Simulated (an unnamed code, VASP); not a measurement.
# HfCO4 in VASP and in the unnamed code

```
Hf C O
1.0
    -3.20093    3.11911    2.74891
     3.31014   -3.17735    2.93347
     3.22426    3.20068   -2.81310
Hf C O
2 2 8
Cartesian
  0.0335 4.7002 0.5864
  3.3033 -1.6037 2.1741
  3.3066 1.5594 0.7570
  0.0467 1.5525 2.0992
  0.0752 0.3720 1.1423
  4.4925 1.5535 -0.2961
  0.0516 2.6894 1.1301
  2.0522 1.5941 -0.3480
  3.3642 2.7211 1.7668
  1.3026 1.5071 3.1030
  3.2692 0.4154 1.8062
  -1.2237 1.5649 3.0609
```

Alike in both runs: task single point; functional r2SCAN; k mesh 4 × 4 × 4; occupations tetrahedron; no spin polarisation.

|  | VASP | unnamed code |
| --- | --- | --- |
| version | VASP 6.6.1 | unnamed code |
| potentials or method | VASP PAW PBE potentials, release 64 (Hf_pv, C, O), cutoff 520 eV | PAW plane waves |
| valence electrons in the cell | 76 | 108 |

```csv
,VASP,unnamed code,unnamed code less VASP
gap on the k mesh at the Fermi level (eV),3.97,4.02,+0.055
pressure (GPa),-16.5,-14.6,+1.91
"traceless stress, the component that is largest in VASP (GPa)",12.33,12.46,+0.138
rms of the force components (eV/Å),2.744,2.855,+0.1112
```

VASP's potentials were made for PBE, not for r2SCAN. Atom by atom the forces differ by 0.121 eV/Å (rms over components). VASP's potentials hold 76 valence electrons a cell and the unnamed code's 108, so a difference there can come from the potentials and not from the codes. The unnamed code's warnings: band table not solved further, product built on unsolved table, tetrahedron derivatives may miss energy slope.

Spin-orbit coupling is off throughout.
